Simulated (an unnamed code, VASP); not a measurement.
## One calculation of HfC4, two programs

```
Hf C
1.0
     4.43285    0.00000    0.00000
     0.00000    5.07485    0.00000
     0.00000    0.00000    5.40095
Hf C
2 8
Cartesian
  2.2164 2.5374 0.0000
  0.0000 0.0000 0.0000
  3.6940 1.2687 2.7005
  2.9552 2.5374 2.7005
  3.6940 3.8061 2.7005
  2.9552 0.0000 2.7005
  0.7388 3.8061 2.7005
  1.4776 0.0000 2.7005
  0.7388 1.2687 2.7005
  1.4776 2.5374 2.7005
```

Alike in both runs: task relaxation of cell and atoms; functional PBE; k mesh 4 × 3 × 3; occupations gaussian, width 0.2 eV; no spin polarisation.

```csv
,VASP,unnamed code
version,VASP 6.6.1,unnamed code
potentials or method,"VASP PAW PBE potentials, release 64 (Hf_pv, C), cutoff 600 eV","scalar-relativistic, plane waves, PAW"
valence electrons in the cell,52,84
```

The unnamed code gave:

* gap on the k mesh at the Fermi level, each at its own relaxed structure (eV): none
* relaxed volume (Å³/atom): 9.81
* relaxed cell length with the largest relative difference (Å): 4.513

Problem. What did VASP give for the same quantities?

Solution. gap on the k mesh at the Fermi level, each at its own relaxed structure (eV): none; relaxed volume (Å³/atom): 9.76; relaxed cell length with the largest relative difference (Å): 4.489.

A gap of «none» marks a metal or a gap that the smearing closes. VASP's potentials hold 52 valence electrons a cell and the unnamed code's 84, so a difference there can come from the potentials and not from the codes.

The k mesh is coarse, so the values compare programs but aren't converged. Spin-orbit coupling is off throughout. Noted on VASP's run: the volume moved by over 15 %.

Time and hardware:

- unnamed code: 50 s of wall time on 1 thread of an Intel Xeon Platinum 8488C (Sapphire Rapids), started by `dft run input.yaml --threads 1 --pin off --max-ram 2560MiB --backend cpu --events-out ev --progress --plain --runs-dir out`.

Each run was timed once on a shared host, so it is rough. The unnamed code's time covers its whole relaxation, of 7 steps. The unnamed code was a development build.
